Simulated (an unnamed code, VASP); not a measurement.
# MnH4: VASP beside the unnamed code

```xyz
5
Lattice="2.6615 0.0000 0.0000 -1.3308 2.3049 0.0000 0.0000 0.0000 5.6949" Properties=species:S:1:pos:R:3 pbc="T T T"
Mn    0.0000    0.0000    0.0000
H     1.4408    0.0000    2.8474
H    -0.7204    1.2477    2.8474
H     0.6104    1.0572    2.8474
H     0.0000    0.0000    2.8474
```

Alike in both runs: functional PBE; k mesh 4 × 4 × 2; occupations gaussian, width 0.15 eV; collinear spin.

The unnamed code relaxed the structure, and its values are those at the end. VASP's run is a single point on that final structure, the one shown.

|  | VASP | unnamed code |
| --- | --- | --- |
| version | VASP 6.6.1 | unnamed code |
| potentials or method | VASP PAW PBE potentials, release 64 (Mn_pv, H) | scalar-relativistic, plane waves, PAW |
| plane-wave cutoff (eV) | 500 | 420 |
| valence electrons in the cell | 17 | 19 |

```csv
,VASP,unnamed code,unnamed code less VASP
gap on the k mesh at the Fermi level (eV),none,none,-
pressure (GPa),-0.4,-0.4,0.00
rms of the force components (eV/Å),0.028,0.027,-0.0003
net moment per atom (μB),0.70,0.70,-0.005
size of the moment on the site where the two differ most (μB),3.37,3.35,-0.028
```

Site moments also hang on the region over which each program counts them. A gap of «none» marks a metal or a gap that the smearing closes. With one functional, cell and mesh, what is left measures potentials, basis and numerics. VASP's potentials hold 17 valence electrons a cell and the unnamed code's 19, so a difference there can come from the potentials and not from the codes.

The k mesh is coarse, so the values compare programs but aren't converged.

Run times:

|  | VASP | unnamed code |
| --- | --- | --- |
| wall time | not given | 6.8 s |
| run on | 1 core | 1 thread |
| processor | Intel Xeon 8259CL | Intel Xeon Platinum 8488C (Sapphire Rapids) |
| launch command | `mpirun -np 1 vasp_std > vasp.out` | `dft run input.yaml --threads 1 --pin off --max-ram 2560MiB --backend cpu --events-out ev --progress --plain --runs-dir out` |

Each time is that of a single run on a shared host, so it is rough. The unnamed code's time covers its whole relaxation, of 5 steps. The unnamed code was a development build. These times show the scale of the cost.
